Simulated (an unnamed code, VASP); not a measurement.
# Mg2C in VASP and in the unnamed code

```xyz
3
Lattice="0.0000 2.7109 2.7109 2.5854 0.0000 2.7109 2.5854 2.7109 0.0000" Properties=species:S:1:pos:R:3 pbc="T T T"
C     0.0000    0.0000    0.0000
Mg    1.2927    1.3555    1.3555
Mg    3.8781    4.0664    4.0664
```

Change from the starting cell: uniaxial_x strain -4.6%.

Alike in both runs: task single point; functional PBE; k mesh 8 × 8 × 8; occupations fermi-dirac, width 0.02 eV; no spin polarisation.

```csv
,VASP,unnamed code
version,VASP 6.6.1,unnamed code
potentials or method,"VASP PAW PBE potentials, release 64 (C, Mg)","plane waves, PAW"
plane-wave cutoff (eV),600,420
valence electrons in the cell,8,24
```

VASP gave:

- pressure (GPa): 7.0
- traceless stress, the component that is largest in VASP (GPa): 9.62

Question: What did the unnamed code give for the same quantities?

Answer: Pressure (GPa): 7.2; traceless stress, the component that is largest in VASP (GPa): 9.55.

The functional is the same, so the differences come from potentials, cutoffs and numerics. VASP's potentials hold 8 valence electrons a cell and the unnamed code's 24, so a difference there can come from the potentials and not from the codes.

How long it took:

- unnamed code: 3 s of wall time on 4 threads (processor not recorded), started by `dft run input.yaml --threads 4 --pin off --max-ram 3686MiB --backend cpu --events-out ev --progress --plain --runs-dir out`.

Each run was timed once on a shared host, so it is rough. A time includes anything else that the run computed. The unnamed code was a development build.
